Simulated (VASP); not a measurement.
Input of a VASP 6.6.1 run:

File INCAR:

```
SYSTEM = ZnSe
PREC = Accurate
ENCUT = 600
EDIFF = 1E-8
ISMEAR = -1
SIGMA = 0.05
LREAL = .False.
LASPH = .True.
NELM = 80
ALGO = Normal
ISIF = 3
LWAVE = .False.
LCHARG = .True.
GGA = PS
IBRION = 6
NFREE = 2
POTIM = 0.015
NSW = 1
```

The input KPOINTS:

```
regular mesh
0
Gamma
  6 6 6
  0 0 0
```

File POSCAR:

```
ZnSe
1.0
    0.0000000000      2.8338000000      2.8338000000
    2.8338000000      0.0000000000      2.8338000000
    2.8338000000      2.8338000000      0.0000000000
Se Zn
1 1
Direct
    0.7500000000      0.7500000000      0.7500000000
    0.0000000000      0.0000000000      0.0000000000
```

Potentials or basis: VASP PAW PBE potentials, release 64 (Se, Zn).

The run is started by

```bash
$ cat potpaw_PBE.64/Se/POTCAR potpaw_PBE.64/Zn/POTCAR > POTCAR
$ mpirun -np 1 vasp_std > vasp.out
```

(1) Estimate the elastic constants C11, C12, C44.

(2) Estimate the Voigt bulk modulus.

(3) Predict the highest phonon frequency at Γ, LO-TO splitting left out.

Answers

(1) 85, 49, 39 GPa.

(2) 61 GPa.

(3) 204 cm⁻¹.

Pressure term: the cell is under a tension of 0.88 GPa (a pressure of −0.88 GPa), the mean of the first three numbers on the first "in kB" line of OUTCAR. VASP's IBRION = 6 tables leave the pressure out of the nine constants of the upper-left block (C11, C12, …, C33). This is a convention, and it matters only for a stressed cell: the moduli and the test of stability need the slopes of stress against strain, which include it. So 0.88 GPa was taken from those nine, and the others, such as C44, are unchanged. That makes C11 85 GPa in place of 86, and the Voigt bulk modulus 61 GPa in place of 62.

Caveat: the PAW data sets were made with another functional, which shifts forces and pressure a little.

Cost: the PBEsol elastic-constant run behind this (2 atoms in its input) took 4.9 min (wall time) on one MPI rank of Intel Xeon Platinum 8488C (Sapphire Rapids). The host was shared with other jobs.
